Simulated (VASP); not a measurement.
# CuNiSO (P4/nmm) in VASP: single point with r2SCAN

Aim: the single point of CuNiSO with r2SCAN.

All numbers are computed with VASP 6.6.1; they aren't measurements. Logs are shortened: lines on timing, memory, paths and dates and some standing lists are left out, and cuts for length are marked.

## (1) The cell of the first run

Symmetry: P4/nmm, No. 129, tetragonal system. The conventional cell has a = 3.857 Å, b = 3.857 Å, c = 8.725 Å, α = 90.00°, β = 90.00°, γ = 90.00°. Within 3.1 Å of Cu (site symmetry -4m2) lie 4 S at 2.36 Å and 4 Cu at 2.73 Å. Within 3.1 Å of S (site symmetry 4mm) lie 4 Cu at 2.36 Å. Ni (site symmetry -4m2) has 4 O at 2.03 Å within 2.7 Å. Within 2.7 Å of O (site symmetry 4mm) lie 4 Ni at 2.03 Å.

## (2) Single point, r2SCAN

Contents of POSCAR:

```
CuNiSO
1.0
    3.8572410000      0.0000000000      0.0000000000
    0.0000000000      3.8572410000      0.0000000000
    0.0000000000      0.0000000000      8.7249410000
Cu S Ni O
2 2 2 2
Direct
    0.7500000000      0.2500000000      0.5000000000
    0.2500000000      0.7500000000      0.5000000000
    0.2500000000      0.2500000000      0.3442000000
    0.7500000000      0.7500000000      0.6558000000
    0.2500000000      0.7500000000      0.0000000000
    0.7500000000      0.2500000000      0.0000000000
    0.2500000000      0.2500000000      0.9256000000
    0.7500000000      0.7500000000      0.0744000000
```

Contents of INCAR.step1:

```
ALGO     = Normal         # electronic algorithm
EDIFF    = 1E-4           # SCF threshold, eV
ENCUT    = 520            # plane-wave cutoff, eV
GGA      = PE             # functional
ISMEAR   = 1              # smearing method
LASPH    = T              # aspherical terms in the spheres
LCHARG   = F              # write CHGCAR
LREAL    = F              # projectors in reciprocal space
LWAVE    = T              # write WAVECAR
NBANDS   = 43             # bands
NELM     = 100            # most SCF steps
PREC     = Accurate       # precision mode
SIGMA    = 0.0169         # smearing width, eV
```

Contents of INCAR.step2:

```
ALGO     = Normal         # electronic algorithm
EDIFF    = 1E-6           # SCF threshold, eV
ENCUT    = 520            # plane-wave cutoff, eV
ISIF     = 2              # what is computed and relaxed
ISMEAR   = 1              # smearing method
ISTART   = 1            
LASPH    = T              # aspherical terms in the spheres
LCHARG   = F              # write CHGCAR
LMIXTAU  = T            
LREAL    = F              # projectors in reciprocal space
LWAVE    = F              # write WAVECAR
METAGGA  = R2SCAN         # meta-GGA
NBANDS   = 43             # bands
NELM     = 100            # most SCF steps
PREC     = Accurate       # precision mode
SIGMA    = 0.0169         # smearing width, eV
```

Contents of KPOINTS:

```
k-points
0
Gamma
  5 5 2
```

Potentials or basis: VASP PAW PBE potentials, release 64 (Cu, S, Ni, O).

The run is started by

```bash
cat potpaw_PBE.64/Cu/POTCAR potpaw_PBE.64/S/POTCAR potpaw_PBE.64/Ni/POTCAR potpaw_PBE.64/O/POTCAR > POTCAR
cp INCAR.step1 INCAR
mpirun -np 1 vasp_std > vasp.out
cp INCAR.step2 INCAR
mpirun -np 1 vasp_std > vasp.out
```

OUTCAR:

```text
EDIFF = 1E-6
   ENCUT = 520
   ISIF = 2
   ISMEAR = 1
   ISTART = 1
   LASPH = T
   LREAL = F
   METAGGA = R2SCAN
   NELM = 100
   PREC = Accurate

 ion  position               nearest neighbor table
   1  0.750  0.250  0.500-   3 2.36   4 2.36   4 2.36   3 2.36   2 2.73   2 2.73   2 2.73   2 2.73

   2  0.250  0.750  0.500-   3 2.36   4 2.36   3 2.36   4 2.36   1 2.73   1 2.73   1 2.73   1 2.73

   3  0.250  0.250  0.344-   1 2.36   2 2.36   2 2.36   1 2.36
   4  0.750  0.750  0.656-   1 2.36   2 2.36   1 2.36   2 2.36
   5  0.250  0.750  0.000-   7 2.03   8 2.03   7 2.03   8 2.03   6 2.73   6 2.73   6 2.73   6 2.73

   6  0.750  0.250  0.000-   7 2.03   8 2.03   8 2.03   7 2.03   5 2.73   5 2.73   5 2.73   5 2.73

   7  0.250  0.250  0.926-   5 2.03   6 2.03   5 2.03   6 2.03
   8  0.750  0.750  0.074-   5 2.03   6 2.03   6 2.03   5 2.03

  LATTYP: Found a simple tetragonal cell.
 ALAT       =     3.8572410000
 C/A-ratio  =     2.2619641863

  Lattice vectors:

 A1 = (   3.8572410000,   0.0000000000,   0.0000000000)
 A2 = (   0.0000000000,   3.8572410000,   0.0000000000)
 A3 = (   0.0000000000,   0.0000000000,   8.7249410000)

Analysis of symmetry for initial positions (statically):
=====================================================================
 Subroutine PRICEL returns:
 Original cell was already a primitive cell.

 Routine SETGRP: Setting up the symmetry group for a
 simple tetragonal supercell.

 Subroutine GETGRP returns: Found 16 space group operations
 (whereof  4 operations were pure point group operations)
 out of a pool of 16 trial point group operations.

The static configuration has the point symmetry C_2h.
 The point group associated with its full space group is D_4h.

Analysis of symmetry for dynamics (positions and initial velocities):
=====================================================================
 Subroutine PRICEL returns:
 Original cell was already a primitive cell.

 Routine SETGRP: Setting up the symmetry group for a
 simple tetragonal supercell.

 Subroutine GETGRP returns: Found 16 space group operations
 (whereof  4 operations were pure point group operations)
 out of a pool of 16 trial point group operations.

The dynamic configuration has the point symmetry C_2h.
 The point group associated with its full space group is D_4h.

 Subroutine INISYM returns: Found 16 space group operations
 (whereof  4 operations are pure point group operations),
[... 100 lines left out ...]
   NFREE  =      0    steps in history (QN), initial steepest desc. (CG)
   ISIF   =      2    stress and relaxation
   ISYM   =      2    0-nonsym 1-usesym 2-fastsym
   POTIM  = 0.5000    time-step for ionic-motion
   TEBEG  =    0.0;   TEEND  =   0.0 temperature during run
   PSTRESS=    0.0 pullay stress
   NELECT =      66.0000    total number of electrons
   NUPDOWN=      -1.0000    fix difference up-down
   EMIN   =  10.00;   EMAX   =-10.00  energy-range for DOS
   EFERMI =   0.00;   METHOD = LEGACY
   ISMEAR =     1;   SIGMA  =   0.02  broadening in eV -4-tet -1-fermi 0-gaus
   EFERMI_NEDOS =   21; number of points for ismear=-14 and -15
   IALGO  =     38    algorithm
   IMIX   =      4    mixing-type and parameters
     AMIX     =   0.40;   BMIX     =  1.00
     AMIX_MAG =   1.60;   BMIX_MAG =  1.00
  volume/ion in A,a.u.               =      16.23       109.50
  Fermi-wavevector in a.u.,A,eV,Ry     =   1.306624  2.469162 23.228785  1.707268
  Thomas-Fermi vector in A             =   2.437414
   LORBIT       =      0    0 simple, 1 ext, 2 COOP (PROOUT), +10 PAW based schemes
   METAGGA = R2SCAN    functional components
   LHFCALC =     F    Hartree Fock is set to
   AEXX    =    0.0000 exact exchange contribution
   IVDW    =     0    specifies the selected vdW correction
   LEPSILON=     F    determine dielectric tensor
   LRPA    =     F    only Hartree local field effects (RPA)
 non-spin polarized calculation
 Methfessel and Paxton  Order N= 1 SIGMA  =   0.02
  energy-cutoff  :      520.00
  volume of cell :      129.81
 maximum number of plane-waves:      3516
 NGX is ok and might be reduce to    30
   NGX = 15   NGY = 15   NGZ = 33

 number of electron      65.9999977 magnetization

 Free energy of the ion-electron system (eV)
  ---------------------------------------------------
  ext. energy  EPLUGINS =         0.00000000
  ---------------------------------------------------
  free energy    TOTEN  =       -75.17446110 eV

  energy without entropy =      -75.17416697  energy(sigma->0) =      -75.17436305

 E-fermi :   3.1651     XC(G=0): -10.5147

 val. band max:        3.1650189266   @ k =   0.2000   0.0000   0.5000
 cond. band min:       3.1680780698   @ k =   0.0000   0.0000   0.0000
 fundamental gap:      0.0030591432
 Fermi energy:         3.1651384880

 k-point     1 :       0.0000    0.0000    0.0000
  band No.  band energies     occupation
      1     -16.7183      2.00000
      2     -16.0551      2.00000
      3     -10.5346      2.00000
      4      -9.6427      2.00000
      5      -1.8412      2.00000
      6      -1.8412      2.00000
[... 541 lines left out ...]
     42      11.3973      0.00000
     43      11.5097      0.00000

------------------------ aborting loop because EDIFF is reached ----------------------------------------

  FORCE on cell =-STRESS in cart. coord.  units (eV):
  Direction    XX          YY          ZZ          XY          YZ          ZX
  --------------------------------------------------------------------------------------
  -------------------------------------------------------------------------------------
  Total      -11.5951450    -11.5951450     -7.4123010     -0.0000000      0.0000000      0.0000000
  in kB     -143.1102432   -143.1102432    -91.4845131     -0.0000000      0.0000000      0.0000000
  external PRESSURE =    -125.9016665 kB  Pullay stress =       0.0000000 kB

 VOLUME and BASIS-vectors are now :
 -----------------------------------------------------------------------------
  energy-cutoff  :      520.00
  volume of cell :      129.81
      direct lattice vectors                 reciprocal lattice vectors
     3.857241000  0.000000000  0.000000000     0.259252663  0.000000000  0.000000000
     0.000000000  3.857241000  0.000000000     0.000000000  0.259252663  0.000000000
     0.000000000  0.000000000  8.724941000     0.000000000  0.000000000  0.114613956

 POSITION                                       TOTAL-FORCE (eV/Angst)
 -----------------------------------------------------------------------------------
      2.89293      0.96431      4.36247        -0.000000     -0.000000     -0.000000
      0.96431      2.89293      4.36247        -0.000000      0.000000     -0.000000
      0.96431      0.96431      3.00312         0.000000      0.000000      0.882694
      2.89293      2.89293      5.72182         0.000000      0.000000     -0.882694
      0.96431      2.89293      0.00000        -0.000000      0.000000      0.000000
      2.89293      0.96431      0.00000         0.000000      0.000000      0.000000
      0.96431      0.96431      8.07581         0.000000      0.000000      2.334243
      2.89293      2.89293      0.64914         0.000000      0.000000     -2.334243
 -----------------------------------------------------------------------------------
    total drift:                                0.000000      0.000000     -0.000000

  FREE ENERGIE OF THE ION-ELECTRON SYSTEM (eV)
  ---------------------------------------------------
  free  energy   TOTEN  =       -75.1744610953 eV

  energy  without entropy=      -75.1741669676  energy(sigma->0) =      -75.17436305
```

OUTCAR.step1:

```text
EDIFF = 1E-4
   ENCUT = 520
   GGA = PE
   ISMEAR = 1
[... 789 lines left out ...]
      0.96431      2.89293      0.00000         0.000000     -0.000000     -0.000000
      2.89293      0.96431      0.00000        -0.000000      0.000000     -0.000000
      0.96431      0.96431      8.07581        -0.000000     -0.000000      1.705984
      2.89293      2.89293      0.64914        -0.000000      0.000000     -1.705984
 -----------------------------------------------------------------------------------
    total drift:                                0.000000      0.000000     -0.000000

  FREE ENERGIE OF THE ION-ELECTRON SYSTEM (eV)
  ---------------------------------------------------
  free  energy   TOTEN  =       -37.7532919722 eV

  energy  without entropy=      -37.7540722850  energy(sigma->0) =      -37.75355208
```

OSZICAR.step1:

```text
N       E                     dE             d eps       ncg     rms          rms(c)
DAV:   1     0.625305107470E+03    0.62531E+03   -0.29304E+04  1032   0.189E+03
DAV:   2     0.596598310344E+02   -0.56565E+03   -0.53691E+03  1038   0.417E+02
DAV:   3    -0.388132733253E+02   -0.98473E+02   -0.91941E+02  1337   0.186E+02
DAV:   4    -0.468531859868E+02   -0.80399E+01   -0.78846E+01  1512   0.558E+01
DAV:   5    -0.470584457156E+02   -0.20526E+00   -0.20450E+00  1464   0.982E+00    0.262E+01
DAV:   6    -0.587830154713E+02   -0.11725E+02   -0.14700E+02  1456   0.155E+02    0.515E+01
DAV:   7    -0.421070389064E+02    0.16676E+02   -0.33611E+01  1559   0.738E+01    0.202E+01
DAV:   8    -0.403334372429E+02    0.17736E+01   -0.22058E+01  1944   0.793E+01    0.264E+01
DAV:   9    -0.406281033182E+02   -0.29467E+00   -0.17858E+01  1672   0.704E+01    0.173E+01
DAV:  10    -0.387010745522E+02    0.19270E+01   -0.17157E+00  1629   0.204E+01    0.110E+01
DAV:  11    -0.378331824286E+02    0.86789E+00   -0.17365E+00  1794   0.202E+01    0.387E+00
DAV:  12    -0.377802858053E+02    0.52897E-01   -0.22025E-01  1357   0.362E+00    0.200E+00
DAV:  13    -0.377797863094E+02    0.49950E-03   -0.23647E-02  1522   0.115E+00    0.200E+00
DAV:  14    -0.377546516349E+02    0.25135E-01   -0.19734E-02  1888   0.390E+00    0.474E-01
DAV:  15    -0.377539789152E+02    0.67272E-03   -0.81246E-03  1608   0.858E-01    0.268E-01
DAV:  16    -0.377537710279E+02    0.20789E-03   -0.99853E-04  1408   0.290E-01    0.273E-01
DAV:  17    -0.377533542806E+02    0.41675E-03   -0.22165E-04   885   0.329E-01    0.127E-01
DAV:  18    -0.377532919722E+02    0.62308E-04   -0.99807E-04  1552   0.246E-01
   1 F= -.37753292E+02 E0= -.37753552E+02  d E =0.780313E-03
```

Wall time 6.6 min (1 thread of Intel Xeon Platinum 8375C at 2.90GHz (Ice Lake), shared host); peak memory 0.29 GiB.

Results:

- Free energy: -75.1745 eV
- Pressure: -12.6 GPa
- Largest force: 2.334 eV/Å
- Band gap on the k mesh: zero (band 33 reaches 3.51 eV, above the bottom of band 34 at 2.55 eV)

Forces on the atoms (eV/Å):
```
Cu   0.000  0.000  0.000
Cu   0.000  0.000  0.000
S    0.000  0.000  0.883
S    0.000  0.000 -0.883
Ni   0.000  0.000  0.000
Ni   0.000  0.000  0.000
O    0.000  0.000  2.334
O    0.000  0.000 -2.334
```

Levels at points of the mesh, in eV from the Fermi level:
```csv
k point,band 30,band 31,band 32,band 33,band 34,band 35,band 36,band 37
"(0.00, 0.00, 0.00)",-0.20,0.00,0.00,0.04,0.49,0.68,0.68,2.65
"(0.00, 0.00, 0.50)",-0.68,0.01,0.01,0.35,0.36,0.69,0.69,3.70
```

Caveat: the k points lie up to 0.36 Å⁻¹ apart; the PAW data sets were made with another functional, which shifts forces and pressure a little; the run has no spin polarisation; semilocal functionals often make such compounds metallic where correlation or magnetic order opens a gap, which also shifts bond lengths. Spin polarisation is off, so any magnetic state and its effect on volume and gap are missing.
